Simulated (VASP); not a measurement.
# Ti3AlB3 in VASP: notebook

Runs on Ti3AlB3. Level: PBE. Tasks: single point.

Program: VASP 6.6.1. These are calculated values, not measurements. Logs are shortened: lines on timing, memory, paths and dates and some standing lists are left out, and cuts for length are marked.

### 1 The cell of the first run

The typed cell holds 7 atoms: a = 3.177 Å, b = 3.180 Å, c = 8.708 Å, α = 90.00°, β = 90.00°, γ = 90.00°.

The cell was generated, and may not be a known phase.

### 2 Single point, PBE

Contents of INCAR:

```
SYSTEM = Ti3AlB3
PREC = Accurate ; ENCUT = 500
EDIFF = 1E-6 ; ISMEAR = 0
SIGMA = 0.2 ; LREAL = .False.
LASPH = .True. ; NELM = 120
ALGO = Normal ; ISIF = 2
LWAVE = .False. ; LCHARG = .False.
GGA = PE ; NBANDS = 33
GGA_COMPAT = .False.
```

Contents of KPOINTS:

```
regular mesh
0
Gamma
  5 5 2
  0 0 0
```

Contents of POSCAR:

```
Ti3AlB3
1.0
    3.1768535304      0.0000000000      0.0000000000
    0.0000000000      3.1799487921      0.0000000000
    0.0000000000      0.0000000000      8.7079818694
Ti Al B
3 1 3
Direct
    0.0000000000      0.0000000000      0.0000000000
    0.5000000000      0.5000000000      0.2587577333
    0.5000000000      0.5000000000      0.7412422667
    0.0000000000      0.0000000000      0.5000000000
    0.5000000000      0.5000000000      0.0000000000
    0.0000000000      0.0000000000      0.2616917195
    0.0000000000      0.0000000000      0.7383082805
```

Potentials or basis: VASP PAW PBE potentials, release 64 (Ti_sv, Al, B).

The run is started by

```bash
$ cat potpaw_PBE.64/Ti_sv/POTCAR potpaw_PBE.64/Al/POTCAR potpaw_PBE.64/B/POTCAR > POTCAR
$ mpirun -np 1 vasp_std > vasp.out
```

OUTCAR:

```text
SYSTEM = Ti3AlB3
   PREC = Accurate
   ENCUT = 500
   EDIFF = 1E-6
   ISMEAR = 0
   LREAL = .False.
   LASPH = .True.
   NELM = 120
   ISIF = 2
   GGA = PE

 ion  position               nearest neighbor table
   1  0.000  0.000  0.000-   5 2.25   5 2.25   5 2.25   5 2.25   7 2.28   6 2.28
   2  0.500  0.500  0.259-   6 2.25   6 2.25   6 2.25   6 2.25   5 2.25   4 3.08   4 3.08   4 3.08
                             4 3.08
   3  0.500  0.500  0.741-   7 2.25   7 2.25   7 2.25   7 2.25   5 2.25   4 3.08   4 3.08   4 3.08
                             4 3.08
   4  0.000  0.000  0.500-   6 2.08   7 2.08   2 3.08   3 3.08   2 3.08   3 3.08   2 3.08   3 3.08
                             2 3.08   3 3.08
   5  0.500  0.500  0.000-   1 2.25   1 2.25   1 2.25   1 2.25   3 2.25   2 2.25
   6  0.000  0.000  0.262-   4 2.08   2 2.25   2 2.25   2 2.25   2 2.25   1 2.28
   7  0.000  0.000  0.738-   4 2.08   3 2.25   3 2.25   3 2.25   3 2.25   1 2.28

  LATTYP: Found a simple orthorhombic cell.
 ALAT       =     3.1768535304
 B/A-ratio  =     1.0009743168
 C/A-ratio  =     2.7410712474

  Lattice vectors:

 A1 = (   3.1768535304,   0.0000000000,   0.0000000000)
 A2 = (   0.0000000000,   3.1799487921,   0.0000000000)
 A3 = (   0.0000000000,   0.0000000000,   8.7079818694)

Analysis of symmetry for initial positions (statically):
=====================================================================
 Subroutine PRICEL returns:
 Original cell was already a primitive cell.

 Routine SETGRP: Setting up the symmetry group for a
 simple orthorhombic supercell.

 Subroutine GETGRP returns: Found  8 space group operations
 (whereof  8 operations were pure point group operations)
 out of a pool of  8 trial point group operations.

The static configuration has the point symmetry D_2h.

Analysis of symmetry for dynamics (positions and initial velocities):
=====================================================================
 Subroutine PRICEL returns:
 Original cell was already a primitive cell.

 Routine SETGRP: Setting up the symmetry group for a
 simple orthorhombic supercell.

 Subroutine GETGRP returns: Found  8 space group operations
 (whereof  8 operations were pure point group operations)
 out of a pool of  8 trial point group operations.

The dynamic configuration has the point symmetry D_2h.

 Subroutine INISYM returns: Found  8 space group operations
 (whereof  8 operations are pure point group operations),
 and found     1 'primitive' translations

----------------------------------------------------------------------------------------

                                     Primitive cell

  volume of cell :      87.9700

  direct lattice vectors                    reciprocal lattice vectors
     3.176853530  0.000000000  0.000000000     0.314776867  0.000000000  0.000000000
     0.000000000  3.179948792  0.000000000     0.000000000  0.314470473  0.000000000
     0.000000000  0.000000000  8.707981869     0.000000000  0.000000000  0.114837171

  length of vectors
     3.176853530  3.179948792  8.707981869     0.314776867  0.314470473  0.114837171

  position of ions in fractional coordinates (direct lattice)
     0.000000000  0.000000000  0.000000000
     0.500000000  0.500000000  0.258757733
     0.500000000  0.500000000  0.741242267
     0.000000000  0.000000000  0.500000000
     0.500000000  0.500000000  0.000000000
     0.000000000  0.000000000  0.261691719
     0.000000000  0.000000000  0.738308281

  ion indices of the primitive-cell ions
   primitive index   ion index
                 1           1
                 2           2
                 3           3
                 4           4
                 5           5
                 6           6
                 7           7

----------------------------------------------------------------------------------------

 KPOINTS: regular mesh

Automatic generation of k-mesh.
 Grid dimensions read from file:
 generate k-points for:    5    5    2

 Generating k-lattice:

  Cartesian coordinates                     Fractional coordinates (reciprocal lattice)
     0.062955373  0.000000000  0.000000000     0.200000000  0.000000000  0.000000000
     0.000000000  0.062894095  0.000000000     0.000000000  0.200000000  0.000000000
     0.000000000  0.000000000  0.057418585     0.000000000  0.000000000  0.500000000

  Length of vectors
     0.062955373  0.062894095  0.057418585

  Shift w.r.t. Gamma in fractional coordinates (k-lattice)
     0.000000000  0.000000000  0.000000000

 Subroutine IBZKPT returns following result:
 ===========================================

 Found     18 irreducible k-points:

 Following reciprocal coordinates:
            Coordinates               Weight
  0.000000  0.000000  0.000000      1.000000
  0.200000  0.000000  0.000000      2.000000
  0.400000  0.000000  0.000000      2.000000
  0.000000  0.200000  0.000000      2.000000
  0.200000  0.200000  0.000000      4.000000
  0.400000  0.200000  0.000000      4.000000
[... 10 lines left out ...]
  0.200000  0.400000  0.500000      4.000000
  0.400000  0.400000  0.500000      4.000000
   k-points           NKPTS =     18   k-points in BZ     NKDIM =     18   number of bands    NBANDS=     33
   number of dos      NEDOS =    301   number of ions     NIONS =      7
   total plane-waves  NPLWV =  36864
   dimension x,y,z NGX =    24 NGY =   24 NGZ =   64
   dimension x,y,z NGXF=    48 NGYF=   48 NGZF=  128
   ions per type =               3   1   3
   NGX,Y,Z   is equivalent  to a cutoff of  12.56, 12.55, 12.22 a.u.
   NGXF,Y,Z  is equivalent  to a cutoff of  25.12, 25.09, 24.44 a.u.
 SYSTEM =  Ti3AlB3
   PREC   = accura    normal or accurate (medium, high low for compatibility)
   ISTART =      0    job   : 0-new  1-cont  2-samecut
   ICHARG =      2    charge: 1-file 2-atom 10-const
   ISPIN  =      1    spin polarized calculation?
   LNONCOLLINEAR =      F non collinear calculations
   LSORBIT =      F    spin-orbit coupling
   LASPH  =      T    aspherical Exc in radial PAW
   ENCUT  =  500.0 eV  36.75 Ry    6.06 a.u.   5.79  5.80 15.88*2*pi/ulx,y,z
   NELM   =    120;   NELMIN=  2; NELMDL= -5     # of ELM steps
   EDIFF  = 0.1E-05   stopping-criterion for ELM
   LREAL  =      F    real-space projection
   EDIFFG = 0.1E-04   stopping-criterion for IOM
   NSW    =      0    number of steps for IOM
   IBRION =     -1    ionic relax: 0-MD 1-quasi-New 2-CG
   NFREE  =      0    steps in history (QN), initial steepest desc. (CG)
   ISIF   =      2    stress and relaxation
   ISYM   =      2    0-nonsym 1-usesym 2-fastsym
   POTIM  = 0.5000    time-step for ionic-motion
   TEBEG  =    0.0;   TEEND  =   0.0 temperature during run
   PSTRESS=    0.0 pullay stress
   NELECT =      48.0000    total number of electrons
   NUPDOWN=      -1.0000    fix difference up-down
   EMIN   =  10.00;   EMAX   =-10.00  energy-range for DOS
   EFERMI =   0.00;   METHOD = LEGACY
   ISMEAR =     0;   SIGMA  =   0.20  broadening in eV -4-tet -1-fermi 0-gaus
   EFERMI_NEDOS =   21; number of points for ismear=-14 and -15
   IALGO  =     38    algorithm
   IMIX   =      4    mixing-type and parameters
     AMIX     =   0.40;   BMIX     =  1.00
     AMIX_MAG =   1.60;   BMIX_MAG =  1.00
  volume/ion in A,a.u.               =      12.57        84.81
  Fermi-wavevector in a.u.,A,eV,Ry     =   1.337756  2.527993 24.348872  1.789592
  Thomas-Fermi vector in A             =   2.466280
   LORBIT       =      0    0 simple, 1 ext, 2 COOP (PROOUT), +10 PAW based schemes
   GGA     = PE    functional components
   LHFCALC =     F    Hartree Fock is set to
   AEXX    =    0.0000 exact exchange contribution
   IVDW    =     0    specifies the selected vdW correction
   LEPSILON=     F    determine dielectric tensor
   LRPA    =     F    only Hartree local field effects (RPA)
 non-spin polarized calculation
 Gauss-broadening in eV      SIGMA  =   0.20
  energy-cutoff  :      500.00
  volume of cell :       87.97
 maximum number of plane-waves:      2246
 NGX is ok and might be reduce to    24
   NGX = 11   NGY = 11   NGZ = 31

 number of electron      47.9999995 magnetization

 Free energy of the ion-electron system (eV)
  ---------------------------------------------------
  ext. energy  EPLUGINS =         0.00000000
  ---------------------------------------------------
  free energy    TOTEN  =       -49.76202407 eV

  energy without entropy =      -49.66331636  energy(sigma->0) =      -49.71267021

 E-fermi :   7.2132     XC(G=0): -11.4456

 val. band max:        7.2078434617   @ k =   0.2000   0.2000   0.0000
 cond. band min:       7.2191829495   @ k =   0.2000   0.0000   0.5000
 fundamental gap:      0.0113394878
 Fermi energy:         7.2131817981

 k-point     1 :       0.0000    0.0000    0.0000
  band No.  band energies     occupation
      1     -48.9092      2.00000
      2     -48.9066      2.00000
      3     -48.7356      2.00000
      4     -25.3141      2.00000
      5     -25.2803      2.00000
      6     -25.0641      2.00000
[... 25 lines left out ...]
     32       9.6633      0.00000
     33      10.0451      0.00000

 k-point     2 :       0.2000    0.0000    0.0000
  band No.  band energies     occupation
      1     -48.9032      2.00000
      2     -48.9014      2.00000
      3     -48.7313      2.00000
      4     -25.2972      2.00000
      5     -25.2843      2.00000
      6     -25.1339      2.00000
[... 25 lines left out ...]
     32      10.4816      0.00000
     33      11.1181      0.00000

 k-point     3 :       0.4000    0.0000    0.0000
  band No.  band energies     occupation
      1     -48.8934      2.00000
      2     -48.8931      2.00000
      3     -48.7243      2.00000
      4     -25.2999      2.00000
      5     -25.2685      2.00000
      6     -25.2413      2.00000
[... 25 lines left out ...]
     32      10.6035      0.00000
     33      10.7524      0.00000

 k-point     4 :       0.0000    0.2000    0.0000
  band No.  band energies     occupation
      1     -48.9032      2.00000
      2     -48.9015      2.00000
      3     -48.7313      2.00000
      4     -25.2973      2.00000
      5     -25.2844      2.00000
      6     -25.1346      2.00000
[... 25 lines left out ...]
     32      10.4832      0.00000
     33      11.1161      0.00000

 k-point     5 :       0.2000    0.2000    0.0000
  band No.  band energies     occupation
      1     -48.8975      2.00000
      2     -48.8963      2.00000
      3     -48.7267      2.00000
      4     -25.2826      2.00000
      5     -25.2808      2.00000
      6     -25.1352      2.00000
[... 388 lines left out ...]
 k-point    16 :       0.0000    0.4000    0.5000
  band No.  band energies     occupation
      1     -48.8935      2.00000
      2     -48.8934      2.00000
      3     -48.7245      2.00000
      4     -25.2969      2.00000
      5     -25.2716      2.00000
      6     -25.2427      2.00000
[... 25 lines left out ...]
     32      10.3836      0.00000
     33      10.6879      0.00000

 k-point    17 :       0.2000    0.4000    0.5000
  band No.  band energies     occupation
      1     -48.8881      2.00000
      2     -48.8881      2.00000
      3     -48.7193      2.00000
      4     -25.2807      2.00000
      5     -25.2612      2.00000
      6     -25.2272      2.00000
[... 25 lines left out ...]
     32      10.7206      0.00000
     33      11.1413      0.00000

 k-point    18 :       0.4000    0.4000    0.5000
  band No.  band energies     occupation
      1     -48.8797      2.00000
      2     -48.8796      2.00000
      3     -48.7110      2.00000
      4     -25.2544      2.00000
      5     -25.2478      2.00000
      6     -25.2134      2.00000
[... 25 lines left out ...]
     32      10.7747      0.00000
     33      11.0403      0.00000

------------------------ aborting loop because EDIFF is reached ----------------------------------------

  FORCE on cell =-STRESS in cart. coord.  units (eV):
  Direction    XX          YY          ZZ          XY          YZ          ZX
  --------------------------------------------------------------------------------------
  -------------------------------------------------------------------------------------
  Total        0.0431267      0.0062168      0.0044969      0.0000000      0.0000000      0.0000000
  in kB        0.7854565      0.1132246      0.0819018      0.0000000      0.0000000      0.0000000
  external PRESSURE =       0.3268610 kB  Pullay stress =       0.0000000 kB

 VOLUME and BASIS-vectors are now :
 -----------------------------------------------------------------------------
  energy-cutoff  :      500.00
  volume of cell :       87.97
      direct lattice vectors                 reciprocal lattice vectors
     3.176853530  0.000000000  0.000000000     0.314776867  0.000000000  0.000000000
     0.000000000  3.179948792  0.000000000     0.000000000  0.314470473  0.000000000
     0.000000000  0.000000000  8.707981869     0.000000000  0.000000000  0.114837171

 POSITION                                       TOTAL-FORCE (eV/Angst)
 -----------------------------------------------------------------------------------
      0.00000      0.00000      0.00000         0.000000     -0.000000      0.000000
      1.58843      1.58997      2.25326         0.000000      0.000000     -0.019509
      1.58843      1.58997      6.45472         0.000000     -0.000000      0.019509
      0.00000      0.00000      4.35399         0.000000     -0.000000      0.000000
      1.58843      1.58997      0.00000         0.000000     -0.000000      0.000000
      0.00000      0.00000      2.27881         0.000000      0.000000     -0.012525
      0.00000      0.00000      6.42918        -0.000000     -0.000000      0.012525
 -----------------------------------------------------------------------------------
    total drift:                                0.000000     -0.000000     -0.000000

  FREE ENERGIE OF THE ION-ELECTRON SYSTEM (eV)
  ---------------------------------------------------
  free  energy   TOTEN  =       -49.7620240665 eV

  energy  without entropy=      -49.6633163610  energy(sigma->0) =      -49.71267021
```

Run time: 23 s. Hardware: 1 thread of Intel Xeon 6975P-C (Granite Rapids), shared host; peak memory 0.2 GiB.

What came out:

```
Free energy            : -49.7620 eV
Pressure               : 0.0 GPa
Largest force          : 0.020 eV/Å
Band gap on the k mesh : zero (bands 24 and 25 overlap by 2.25 eV)
```

Forces in eV/Å, atoms in the order of the input:
```
Ti   0.000  0.000  0.000
Ti   0.000  0.000 -0.020
Ti   0.000  0.000  0.020
Al   0.000  0.000  0.000
B    0.000  0.000  0.000
B    0.000  0.000 -0.013
B    0.000  0.000  0.013
```

Caveat: the k points lie up to 0.40 Å⁻¹ apart, too coarse for converged energies and pressures of a metal.

(Part 1 of 2 ends here.)

The gap in the log of VASP goes by the Fermi energy; the results here count the filled bands.